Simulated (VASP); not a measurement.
Write the native input for VASP 6.6.1 that does the following.

```
Task                   : single point
Functional             : PBEsol
Potentials or basis    : VASP PAW PBE potentials, release 64 (Si, O)
Cutoff                 : 520 eV
k mesh                 : 4 × 4 × 4
Occupations            : gaussian, width 0.05 eV
Spin                   : no spin polarisation
Dipole correction      : no
Further INCAR settings : ALGO = Normal; EDIFF = 1e-06; NBANDS = 40
```

The structure of Si4O7 (a cell with a defect) lies in POSCAR:

```
Si4O7
1.0
    5.0280710683      0.0000000000      0.0000000000
    0.0000000000      5.0280710683      0.0000000000
    0.0000000000      0.0000000000      7.0088699743
Si O
4 7
Direct
    0.2980688188      0.2980688188      0.0000000000
    0.2019311812      0.7980688188      0.2500000000
    0.7019311812      0.7019311812      0.5000000000
    0.7980688188      0.2019311812      0.7500000000
    0.3980464015      0.7395636083      0.4283767439
    0.7604363917      0.8980464015      0.6783767439
    0.6019535985      0.2604363917      0.9283767439
    0.7395636083      0.3980464015      0.5716232561
    0.8980464015      0.7604363917      0.3216232561
    0.2183612891      0.2159709779      0.2868156369
    0.1019535985      0.2395636083      0.8216232561
```

This cell differs from its parent crystal: atoms taken out, atom 10 moved 0.875 of the way to it and +0.900 Å across, host rigid.

One way to write it, as run:

INCAR

```
SYSTEM = Si4O7
PREC     = Accurate       ! precision mode
ENCUT    = 520            ! plane-wave cutoff, eV
EDIFF    = 1E-6           ! SCF threshold, eV
ISMEAR   = 0              ! smearing method
SIGMA    = 0.05           ! smearing width, eV
LREAL    = .False.        ! projectors in reciprocal space
LASPH    = .True.         ! aspherical terms in the spheres
NELM     = 120            ! most SCF steps
ALGO     = Normal         ! electronic algorithm
ISIF     = 2              ! what is computed and relaxed
LWAVE    = .False.        ! write WAVECAR
LCHARG   = .True.         ! write CHGCAR
GGA      = PS             ! functional
LELF     = .True.         ! ELF
LVHAR    = .True.       
NBANDS   = 40             ! bands
GGA_COMPAT= .False.
```

KPOINTS

```
regular mesh
0
Gamma
  4 4 4
  0 0 0
```

Potentials or basis: VASP PAW PBE potentials, release 64 (Si, O).

Run with:

```sh
$ cat potpaw_PBE.64/Si/POTCAR potpaw_PBE.64/O/POTCAR > POTCAR
$ mpirun -np 1 vasp_std > vasp.out
```

It gave:

- Pressure: -5.4 GPa
- Largest force: 5.932 eV/Å
- Band gap on the k mesh: 1.66 eV

Caveat: the cell differs from its parent crystal (atoms taken out, atom 10 moved 0.875 of the way to it and +0.900 Å across, host rigid); the PAW data sets were made with another functional, which shifts forces and pressure a little.

Run time: 5.4 min on 1 thread of Oxide Virtual Turin-like Processor, on a shared host, peak memory 0.34 GiB.
